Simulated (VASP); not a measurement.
Input of a VASP 6.6.1 run:

The input INCAR:

```
SYSTEM = MgO
PREC = Accurate ; ENCUT = 600
EDIFF = 1E-8 ; ISMEAR = 0
SIGMA = 0.01 ; LREAL = .FALSE.
LASPH = .TRUE. ; NELM = 120
ALGO = Normal ; ISIF = 2
LWAVE = .FALSE. ; LCHARG = .FALSE.
GGA = PS ; IBRION = 8
NSW = 1 ; LEPSILON = .TRUE.
GGA_COMPAT = .FALSE.
```

File KPOINTS:

```
Automatic mesh
0
G
  10 10 10
  0 0 0
```

File POSCAR:

```
MgO
1.0
    0.0000000000      2.1210843751      2.1210843751
    2.1210843751      0.0000000000      2.1210843751
    2.1210843751      2.1210843751      0.0000000000
Mg O
1 1
Direct
    0.0000000000      0.0000000000      0.0000000000
    0.5000000000      0.5000000000      0.5000000000
```

Potentials or basis: VASP PAW PBE potentials, release 64 (Mg, O).

The run is started by

```bash
$ cat potpaw_PBE.64/Mg/POTCAR potpaw_PBE.64/O/POTCAR > POTCAR
$ mpirun -np 1 vasp_std > vasp.out
```

Q: Estimate the electronic dielectric tensor (diagonal).

A: 3.19.

Q: What does it give for the Born charges (mean of the diagonal)?

A: Mg +1.97; O -1.97 e.

Q: Predict the highest phonon frequency at Γ, LO-TO splitting left out.

A: 371 cm⁻¹.

Born effective charge tensors (e):
atom 1, Mg
```
1.97 0.00 0.00
0.00 1.97 0.00
0.00 0.00 1.97
```
atom 2, O
```
-1.97  0.00  0.00
 0.00 -1.97  0.00
 0.00  0.00 -1.97
```

Caveat: the cell stands under pressure or tension, which shifts response properties.

Time and hardware: the PBEsol phonon run behind this needed 2.6 min of wall time on one MPI rank of AMD EPYC (Zen 4). The host was shared with other jobs, which can slow a run.
